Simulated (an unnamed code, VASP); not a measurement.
GaGe3: VASP beside the unnamed code

```
Ge Ga
1.0
     6.02467    0.00000    0.00000
    -3.01234    5.21752    0.00000
     0.00000    0.00000    5.06830
Ge Ga
6 2
Direct
  0.16356 0.32712 0.25000
  0.16356 0.83644 0.25000
  0.67288 0.83644 0.25000
  0.83644 0.67288 0.75000
  0.83644 0.16356 0.75000
  0.32712 0.16356 0.75000
  0.33333 0.66667 0.75000
  0.66667 0.33333 0.25000
```

Alike in both runs: task single point; functional PBE; k mesh 5 × 5 × 5; occupations fermi-dirac, width 0.05 eV; no spin polarisation.

|  | VASP | unnamed code |
| --- | --- | --- |
| version | VASP 6.6.1 | unnamed code |
| potentials or method | VASP PAW PBE potentials, release 64 (Ge_d, Ga_d) | unnamed-code PAW |
| plane-wave cutoff (eV) | 520 | 420 |
| valence electrons in the cell | 110 | 110 |

```tsv
	VASP	unnamed code	unnamed code less VASP
gap on the k mesh at the Fermi level (eV)	none	none	-
pressure (GPa)	-1.9	-1.9	-0.01
traceless stress, the component that is largest in VASP (GPa)	0.16	0.16	+0.001
rms of the force components (eV/Å)	0.073	0.072	-0.0009
```

Atom by atom the forces differ by 0.001 eV/Å (rms over components). A gap of «none» marks a metal or a gap that the smearing closes.

How long it took:

- unnamed code: 2.7 s of wall time on 4 threads of an Arm Neoverse V2, started by `dft run input.yaml --threads 4 --pin off --max-ram 10240MiB --backend cpu --events-out ev --progress --plain --runs-dir out`.

Each run was timed once on a shared host, so it is rough. A time includes anything else that the run computed. The unnamed code was a development build. These times show the scale of the cost.
